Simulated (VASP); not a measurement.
# TiAl3Ni2 (P-3m1) in VASP: notebook

Runs on TiAl3Ni2. Level: PBE. Tasks: single point.

All numbers are computed with VASP 6.6.1; they aren't measurements. Logs are shortened: lines on timing, memory, paths and dates and some standing lists are left out, and cuts for length are marked.

## 1. The cell of the first run

Symmetry: P-3m1, No. 164, trigonal system. The conventional cell has a = 4.256 Å, b = 4.256 Å, c = 5.560 Å, α = 90.00°, β = 90.00°, γ = 120.00°. Ti (site symmetry -3m) has 8 Al at 2.78 to 2.81 Å and 6 Ni at 2.82 Å within 3.7 Å. Within 3.2 Å of Al (site symmetry 3m) lie 5 Ni at 2.46 to 2.81 Å and 3 Ti at 2.81 Å and 3 Al at 2.84 Å. Al (site symmetry -3m) has 2 Ti at 2.78 Å and 6 Ni at 2.82 Å and 6 Al at 2.84 Å within 3.7 Å. Within 3.2 Å of Ni (site symmetry 3m) lie 8 Al at 2.46 to 2.82 Å and 3 Ti at 2.82 Å.

## 2. Single point, PBE (14.53 Å³/atom)

File INCAR:

```
ALGO     = Fast           # electronic algorithm
EDIFF    = 1E-6           # SCF threshold, eV
ENCUT    = 520            # plane-wave cutoff, eV
GGA      = PE             # functional
ISIF     = 2              # what is computed and relaxed
ISMEAR   = 0              # smearing method
LASPH    = T              # aspherical terms in the spheres
LCHARG   = F              # write CHGCAR
LREAL    = F              # projectors in reciprocal space
LWAVE    = F              # write WAVECAR
NBANDS   = 30             # bands
NELM     = 100            # most SCF steps
PREC     = Accurate       # precision mode
SIGMA    = 0.1            # smearing width, eV
```

File KPOINTS:

```
k-points
0
Gamma
  12 12 8
```

File POSCAR:

```
TiAl3Ni2
1.0
    4.2555160059      0.0000000294      0.0000000000
   -2.1277580284      3.6853849526      0.0000000000
    0.0000000000      0.0000000000      5.5604478136
Ti Al Ni
1 3 2
Direct
    0.0000000000      0.0000000000      0.5000000000
    0.3333333333      0.6666666667      0.2558476819
    0.6666666667      0.3333333333      0.7441523181
    0.0000000000      0.0000000000      0.0000000000
    0.3333333333      0.6666666667      0.7498095236
    0.6666666667      0.3333333333      0.2501904764
```

Potentials or basis: VASP PAW PBE potentials, release 64 (Ti_sv, Al, Ni).

Command:

```
$ cat potpaw_PBE.64/Ti_sv/POTCAR potpaw_PBE.64/Al/POTCAR potpaw_PBE.64/Ni/POTCAR > POTCAR
$ mpirun -np 1 vasp_std > vasp.out
```

OUTCAR:

```text
EDIFF = 1E-6
   ENCUT = 520
   GGA = PE
   ISIF = 2
   ISMEAR = 0
   LASPH = T
   LREAL = F
   NELM = 100
   PREC = Accurate

 ion  position               nearest neighbor table
   1  0.000  0.000  0.500-   4 2.78   4 2.78   2 2.81   3 2.81   2 2.81   3 2.81   3 2.81   2 2.81
                             6 2.82   5 2.82   6 2.82   5 2.82   6 2.82   5 2.82
   2  0.333  0.667  0.256-   6 2.46   6 2.46   6 2.46   5 2.75   1 2.81   1 2.81   1 2.81   5 2.81
                             4 2.84   4 2.84   4 2.84
   3  0.667  0.333  0.744-   5 2.46   5 2.46   5 2.46   6 2.75   1 2.81   1 2.81   1 2.81   6 2.81
                             4 2.84   4 2.84   4 2.84
   4  0.000  0.000  0.000-   1 2.78   1 2.78   6 2.82   5 2.82   5 2.82   6 2.82   6 2.82   5 2.82
                             3 2.84   2 2.84   2 2.84   3 2.84   2 2.84   3 2.84
   5  0.333  0.667  0.750-   3 2.46   3 2.46   3 2.46   2 2.75   2 2.81   1 2.82   1 2.82   1 2.82
                             4 2.82   4 2.82   4 2.82
   6  0.667  0.333  0.250-   2 2.46   2 2.46   2 2.46   3 2.75   3 2.81   1 2.82   1 2.82   1 2.82
                             4 2.82   4 2.82   4 2.82

  LATTYP: Found a hexagonal cell.
 ALAT       =     4.2555160059
 C/A-ratio  =     1.3066447890

  Lattice vectors:

 A1 = (   4.2555160059,   0.0000000294,   0.0000000000)
 A2 = (  -2.1277580284,   3.6853849526,   0.0000000000)
 A3 = (   0.0000000000,   0.0000000000,   5.5604478136)

Analysis of symmetry for initial positions (statically):
=====================================================================
 Subroutine PRICEL returns:
 Original cell was already a primitive cell.

 Routine SETGRP: Setting up the symmetry group for a
 hexagonal supercell.

 Subroutine GETGRP returns: Found 12 space group operations
 (whereof 12 operations were pure point group operations)
 out of a pool of 24 trial point group operations.

The static configuration has the point symmetry D_3d.

Analysis of symmetry for dynamics (positions and initial velocities):
=====================================================================
 Subroutine PRICEL returns:
 Original cell was already a primitive cell.

 Routine SETGRP: Setting up the symmetry group for a
 hexagonal supercell.

 Subroutine GETGRP returns: Found 12 space group operations
 (whereof 12 operations were pure point group operations)
 out of a pool of 24 trial point group operations.

The dynamic configuration has the point symmetry D_3d.

 Subroutine INISYM returns: Found 12 space group operations
 (whereof 12 operations are pure point group operations),
 and found     1 'primitive' translations

----------------------------------------------------------------------------------------

                                     Primitive cell

  volume of cell :      87.2057

  direct lattice vectors                    reciprocal lattice vectors
     4.255516006  0.000000029  0.000000000     0.234989128  0.135671039  0.000000000
    -2.127758028  3.685384953  0.000000000    -0.000000002  0.271342074  0.000000000
     0.000000000  0.000000000  5.560447814     0.000000000  0.000000000  0.179841630

  length of vectors
     4.255516006  4.255516006  5.560447814     0.271342074  0.271342074  0.179841630

  position of ions in fractional coordinates (direct lattice)
     0.000000000  0.000000000  0.500000000
     0.333333333  0.666666667  0.255847682
     0.666666667  0.333333333  0.744152318
     0.000000000  0.000000000  0.000000000
     0.333333333  0.666666667  0.749809524
     0.666666667  0.333333333  0.250190476

  ion indices of the primitive-cell ions
   primitive index   ion index
                 1           1
                 2           2
                 3           3
                 4           4
                 5           5
                 6           6

----------------------------------------------------------------------------------------

 KPOINTS: k-points

Automatic generation of k-mesh.
 Grid dimensions read from file:
 generate k-points for:   12   12    8

 Generating k-lattice:

  Cartesian coordinates                     Fractional coordinates (reciprocal lattice)
     0.019582427  0.011305920  0.000000000     0.083333333  0.000000000  0.000000000
    -0.000000000  0.022611839  0.000000000     0.000000000  0.083333333  0.000000000
     0.000000000  0.000000000  0.022480204     0.000000000  0.000000000  0.125000000

  Length of vectors
     0.022611839  0.022611839  0.022480204

  Shift w.r.t. Gamma in fractional coordinates (k-lattice)
     0.000000000  0.000000000  0.000000000

 Subroutine IBZKPT returns following result:
 ===========================================

 Found    131 irreducible k-points:

 Following reciprocal coordinates:
            Coordinates               Weight
  0.000000  0.000000  0.000000      1.000000
  0.083333  0.000000  0.000000      6.000000
  0.166667  0.000000  0.000000      6.000000
  0.250000  0.000000  0.000000      6.000000
  0.333333  0.000000  0.000000      6.000000
  0.416667  0.000000  0.000000      6.000000
[... 16 lines left out ...]
  0.166667  0.000000  0.125000      6.000000
  0.000000  0.166667  0.125000      6.000000
 [... further k-points ...]
   k-points           NKPTS =    131   k-points in BZ     NKDIM =    131   number of bands    NBANDS=     30
   number of dos      NEDOS =    301   number of ions     NIONS =      6
   total plane-waves  NPLWV =  43008
   dimension x,y,z NGX =    32 NGY =   32 NGZ =   42
   dimension x,y,z NGXF=    64 NGYF=   64 NGZF=   84
   ions per type =               1   3   2
   NGX,Y,Z   is equivalent  to a cutoff of  12.50, 12.50, 12.56 a.u.
   NGXF,Y,Z  is equivalent  to a cutoff of  25.00, 25.00, 25.11 a.u.
 SYSTEM =  unknown system
   PREC   = accura    normal or accurate (medium, high low for compatibility)
   ISTART =      0    job   : 0-new  1-cont  2-samecut
   ICHARG =      2    charge: 1-file 2-atom 10-const
   ISPIN  =      1    spin polarized calculation?
   LNONCOLLINEAR =      F non collinear calculations
   LSORBIT =      F    spin-orbit coupling
   LASPH  =      T    aspherical Exc in radial PAW
   ENCUT  =  520.0 eV  38.22 Ry    6.18 a.u.   7.91  7.91 10.34*2*pi/ulx,y,z
   NELM   =    100;   NELMIN=  2; NELMDL= -5     # of ELM steps
   EDIFF  = 0.1E-05   stopping-criterion for ELM
   LREAL  =      F    real-space projection
   EDIFFG = 0.1E-04   stopping-criterion for IOM
   NSW    =      0    number of steps for IOM
   IBRION =     -1    ionic relax: 0-MD 1-quasi-New 2-CG
   NFREE  =      0    steps in history (QN), initial steepest desc. (CG)
   ISIF   =      2    stress and relaxation
   ISYM   =      2    0-nonsym 1-usesym 2-fastsym
   POTIM  = 0.5000    time-step for ionic-motion
   TEBEG  =    0.0;   TEEND  =   0.0 temperature during run
   PSTRESS=    0.0 pullay stress
   NELECT =      41.0000    total number of electrons
   NUPDOWN=      -1.0000    fix difference up-down
   EMIN   =  10.00;   EMAX   =-10.00  energy-range for DOS
   EFERMI =   0.00;   METHOD = LEGACY
   ISMEAR =     0;   SIGMA  =   0.10  broadening in eV -4-tet -1-fermi 0-gaus
   EFERMI_NEDOS =   21; number of points for ismear=-14 and -15
   IALGO  =     68    algorithm
   IMIX   =      4    mixing-type and parameters
     AMIX     =   0.40;   BMIX     =  1.00
     AMIX_MAG =   1.60;   BMIX_MAG =  1.00
  volume/ion in A,a.u.               =      14.53        98.08
  Fermi-wavevector in a.u.,A,eV,Ry     =   1.272979  2.405581 22.047901  1.620475
  Thomas-Fermi vector in A             =   2.405827
   LORBIT       =      0    0 simple, 1 ext, 2 COOP (PROOUT), +10 PAW based schemes
   GGA     = PE    functional components
   LHFCALC =     F    Hartree Fock is set to
   AEXX    =    0.0000 exact exchange contribution
   IVDW    =     0    specifies the selected vdW correction
   LEPSILON=     F    determine dielectric tensor
   LRPA    =     F    only Hartree local field effects (RPA)
 non-spin polarized calculation
 RMM-DIIS sequential band-by-band and
 Gauss-broadening in eV      SIGMA  =   0.10
  energy-cutoff  :      520.00
  volume of cell :       87.21
 maximum number of plane-waves:      2379
   NGX = 15   NGY = 15   NGZ = 21

 number of electron      40.9999986 magnetization

 Free energy of the ion-electron system (eV)
  ---------------------------------------------------
  ext. energy  EPLUGINS =         0.00000000
  ---------------------------------------------------
  free energy    TOTEN  =       -32.96581615 eV

  energy without entropy =      -32.94731249  energy(sigma->0) =      -32.95656432

 E-fermi :   8.3936     XC(G=0): -11.2664

 val. band max:        8.3893451294   @ k =   0.2500   0.0000   0.0000
 cond. band min:       8.3982010019   @ k =   0.3333   0.0000   0.1250
 fundamental gap:      0.0088558724
 Fermi energy:         8.3935697642

 k-point     1 :       0.0000    0.0000    0.0000
  band No.  band energies     occupation
      1     -48.6464      2.00000
      2     -24.9444      2.00000
      3     -24.9444      2.00000
      4     -24.8387      2.00000
      5      -1.4545      2.00000
      6       2.6749      2.00000
[... 22 lines left out ...]
     29      12.9378      0.00000
     30      13.0881      0.00000

 k-point     2 :       0.0833    0.0000    0.0000
  band No.  band energies     occupation
      1     -48.6463      2.00000
      2     -24.9451      2.00000
      3     -24.9446      2.00000
      4     -24.8386      2.00000
      5      -1.3759      2.00000
      6       2.7258      2.00000
[... 22 lines left out ...]
     29      12.9651      0.00000
     30      13.1997      0.00000

 k-point     3 :       0.1667    0.0000    0.0000
  band No.  band energies     occupation
      1     -48.6463      2.00000
      2     -24.9470      2.00000
      3     -24.9451      2.00000
      4     -24.8383      2.00000
      5      -1.1416      2.00000
      6       2.8694      2.00000
[... 682 lines left out ...]
     29      13.0129      0.00000
     30      13.3875      0.00000

 k-point    24 :       0.0000    0.1667    0.1250
  band No.  band energies     occupation
      1     -48.6463      2.00000
      2     -24.9470      2.00000
      3     -24.9451      2.00000
      4     -24.8384      2.00000
      5      -1.0697      2.00000
      6       2.3693      2.00000
[... 22 lines left out ...]
     29      12.9506      0.00000
     30      13.3486      0.00000

 [... further k-points ...]
[... 5 lines left out ...]
  --------------------------------------------------------------------------------------
  -------------------------------------------------------------------------------------
  Total       -3.6585712     -3.6585712     -3.7092187     -0.0000000      0.0000000     -0.0000000
  in kB      -67.2167078    -67.2167078    -68.1472231     -0.0000000      0.0000000     -0.0000000
  external PRESSURE =     -67.5268796 kB  Pullay stress =       0.0000000 kB

 VOLUME and BASIS-vectors are now :
 -----------------------------------------------------------------------------
  energy-cutoff  :      520.00
  volume of cell :       87.21
      direct lattice vectors                 reciprocal lattice vectors
     4.255516006  0.000000029  0.000000000     0.234989128  0.135671039  0.000000000
    -2.127758028  3.685384953  0.000000000    -0.000000002  0.271342074  0.000000000
     0.000000000  0.000000000  5.560447814     0.000000000  0.000000000  0.179841630

 POSITION                                       TOTAL-FORCE (eV/Angst)
 -----------------------------------------------------------------------------------
      0.00000      0.00000      2.78022         0.000000      0.000000      0.000000
     -0.00000      2.45692      1.42263        -0.000000     -0.000000      0.006096
      2.12776      1.22846      4.13782         0.000000     -0.000000     -0.006096
      0.00000      0.00000      0.00000         0.000000      0.000000      0.000000
     -0.00000      2.45692      4.16928        -0.000000      0.000000      0.003295
      2.12776      1.22846      1.39117        -0.000000     -0.000000     -0.003295
 -----------------------------------------------------------------------------------
    total drift:                                0.000000      0.000000     -0.000000

  FREE ENERGIE OF THE ION-ELECTRON SYSTEM (eV)
  ---------------------------------------------------
  free  energy   TOTEN  =       -32.9658161501 eV

  energy  without entropy=      -32.9473124910  energy(sigma->0) =      -32.95656432
```

Run time: 10 min. Hardware: 1 thread of Intel Xeon Platinum 8175M at 2.50GHz (Skylake/Cascade Lake), shared host; peak memory 0.44 GiB.

Results:

- Free energy: -32.9658 eV
- Pressure: -6.8 GPa
- Largest force: 0.006 eV/Å
- Band gap on the k mesh: zero (an odd number of electrons rules out a gap without spin polarisation)

Forces on the atoms (eV/Å):
```
Ti   0.000  0.000  0.000
Al   0.000  0.000  0.006
Al   0.000  0.000 -0.006
Al   0.000  0.000  0.000
Ni   0.000  0.000  0.003
Ni   0.000  0.000 -0.003
```

Caveat: the cell stands under tension.

## 3. Single point, PBE, collinear spin, ferromagnetic start

This run uses another cell than the first one, of 13.71 Å³/atom.

File INCAR:

```
PREC     = Accurate       # precision mode
ENCUT    = 520            # plane-wave cutoff, eV
EDIFF    = 1E-6           # SCF threshold, eV
ISMEAR   = 0              # smearing method
SIGMA    = 0.1            # smearing width, eV
LREAL    = False          # projectors in reciprocal space
LASPH    = True           # aspherical terms in the spheres
NELM     = 150            # most SCF steps
ALGO     = Fast           # electronic algorithm
ISIF     = 2              # what is computed and relaxed
LWAVE    = False          # write WAVECAR
LCHARG   = False          # write CHGCAR
ISPIN    = 2              # spin polarisation
MAGMOM   = 1 0 0 0 2 2    # initial moments
LORBIT   = 11             # projections on sites
LMAXMIX  = 4              # l up to which the mixer works
GGA      = PE             # functional
NBANDS   = 34             # bands
```

File KPOINTS:

```
regular mesh
0
Gamma
  6 6 4
```

File POSCAR:

```
TiAl3Ni2
1.0
    4.1826857000      0.0000000000      0.0000000000
   -2.0913429000      3.6223121000      0.0000000000
    0.0000000000      0.0000000000      5.4299758000
Ti Al Ni
1 3 2
Direct
    0.0000000000      0.0000000000      0.5000000000
    0.3333333000      0.6666667000      0.2537020000
    0.6666667000      0.3333333000      0.7462980000
    0.0000000000      0.0000000000      0.0000000000
    0.3333333000      0.6666667000      0.7532830000
    0.6666667000      0.3333333000      0.2467170000
```

Potentials or basis: VASP PAW PBE potentials, release 64 (Ti_sv, Al, Ni).

Command:

```
$ cat potpaw_PBE.64/Ti_sv/POTCAR potpaw_PBE.64/Al/POTCAR potpaw_PBE.64/Ni/POTCAR > POTCAR
$ mpirun -np 1 vasp_std > vasp.out
```

OUTCAR:

```text
PREC = Accurate
   ENCUT = 520
   EDIFF = 1E-6
   ISMEAR = 0
   LREAL = False
   LASPH = True
   NELM = 150
   ISIF = 2
   ISPIN = 2
   LORBIT = 11
   GGA = PE

 ion  position               nearest neighbor table
   1  0.000  0.000  0.500-   4 2.71   4 2.71   2 2.76   3 2.76   3 2.76   2 2.76   3 2.76   2 2.76
                             6 2.78   5 2.78   6 2.78   5 2.78   5 2.78   6 2.78
   2  0.333  0.667  0.254-   6 2.42   6 2.42   6 2.42   5 2.71   5 2.72   1 2.76   1 2.76   1 2.76
                             4 2.78   4 2.78   4 2.78
   3  0.667  0.333  0.746-   5 2.42   5 2.42   5 2.42   6 2.71   6 2.72   1 2.76   1 2.76   1 2.76
                             4 2.78   4 2.78   4 2.78
   4  0.000  0.000  0.000-   1 2.71   1 2.71   6 2.76   5 2.76   6 2.76   5 2.76   6 2.76   5 2.76
                             3 2.78   2 2.78   2 2.78   3 2.78   3 2.78   2 2.78
   5  0.333  0.667  0.753-   3 2.42   3 2.42   3 2.42   2 2.71   2 2.72   4 2.76   4 2.76   4 2.76
[... 1930 lines left out ...]
      0.00000      0.00000      0.00000         0.000000      0.000000      0.000000
     -0.00000      2.41487      4.09031        -0.000000      0.000000     -0.003983
      2.09134      1.20744      1.33967         0.000000     -0.000000      0.003983
 -----------------------------------------------------------------------------------
    total drift:                                0.000000     -0.000000     -0.000000

  FREE ENERGIE OF THE ION-ELECTRON SYSTEM (eV)
  ---------------------------------------------------
  free  energy   TOTEN  =       -33.0646408375 eV

  energy  without entropy=      -33.0559836702  energy(sigma->0) =      -33.06031225

 total charge

# of ion       s       p       d       tot
------------------------------------------
    1        2.183   6.143   1.942  10.268
    2        0.414   0.411   0.000   0.826
    3        0.414   0.411   0.000   0.826
    4        0.376   0.395   0.000   0.771
    5        0.509   0.486   8.400   9.394
    6        0.509   0.486   8.400   9.394
--------------------------------------------------
tot          4.405   8.333  18.741  31.479

 magnetization (x)

# of ion       s       p       d       tot
------------------------------------------
    1        0.000   0.000   0.000   0.000
    2       -0.000  -0.000   0.000  -0.000
    3       -0.000  -0.000   0.000  -0.000
    4       -0.000  -0.000   0.000  -0.000
    5       -0.000  -0.000   0.000  -0.000
    6       -0.000  -0.000   0.000  -0.000
--------------------------------------------------
tot          0.000  -0.000   0.000   0.000
```

OSZICAR:

```text
N       E                     dE             d eps       ncg     rms          rms(c)
DAV:   1     0.319139744771E+03    0.31914E+03   -0.17311E+04  3280   0.131E+03
DAV:   2    -0.678203308120E+01   -0.32592E+03   -0.31151E+03  3272   0.344E+02
DAV:   3    -0.351266139015E+02   -0.28345E+02   -0.27342E+02  4536   0.103E+02
[... 15 lines left out ...]
RMM:  19    -0.330646350203E+02   -0.27304E-05   -0.29628E-05  3902   0.135E-02    0.172E-03
RMM:  20    -0.330646372964E+02   -0.22761E-05   -0.25381E-05  3555   0.948E-03    0.106E-03
RMM:  21    -0.330646387171E+02   -0.14207E-05   -0.15030E-05  3343   0.783E-03    0.504E-04
RMM:  22    -0.330646401815E+02   -0.14643E-05   -0.17579E-05  3124   0.614E-03    0.382E-04
RMM:  23    -0.330646408375E+02   -0.65607E-06   -0.82373E-06  2853   0.534E-03
   1 F= -.33064641E+02 E0= -.33060312E+02  d E =-.865717E-02  mag=     0.0000
```

It took 3.2 min on 1 thread of Intel Xeon Platinum 8175M at 2.50GHz (Skylake/Cascade Lake), shared host; peak memory 0.29 GiB.

What came out:

```
Free energy                                           : -33.0646 eV
Pressure                                              : 0.1 GPa
Largest force                                         : 0.009 eV/Å
Net moment                                            : 0.00 μB per cell
Valence electrons inside the program's atomic spheres : Ti 10.27; Al 0.83, 0.77 (each value once); Ni 9.39
```

Forces in eV/Å, atoms in the order of the input:
```
Ti   0.000  0.000  0.000
Al   0.000  0.000  0.009
Al   0.000  0.000 -0.009
Al   0.000  0.000  0.000
Ni   0.000  0.000 -0.004
Ni   0.000  0.000  0.004
```

Stress tensor (GPa, compression positive):
```
 0.25  0.00  0.00
 0.00  0.25  0.00
 0.00  0.00 -0.27
```

Caveat: the moments typed at the start vanished in this run.

(Part 1 of 2 ends here.)

The gap in the log of VASP goes by the Fermi energy; the results here count the filled bands.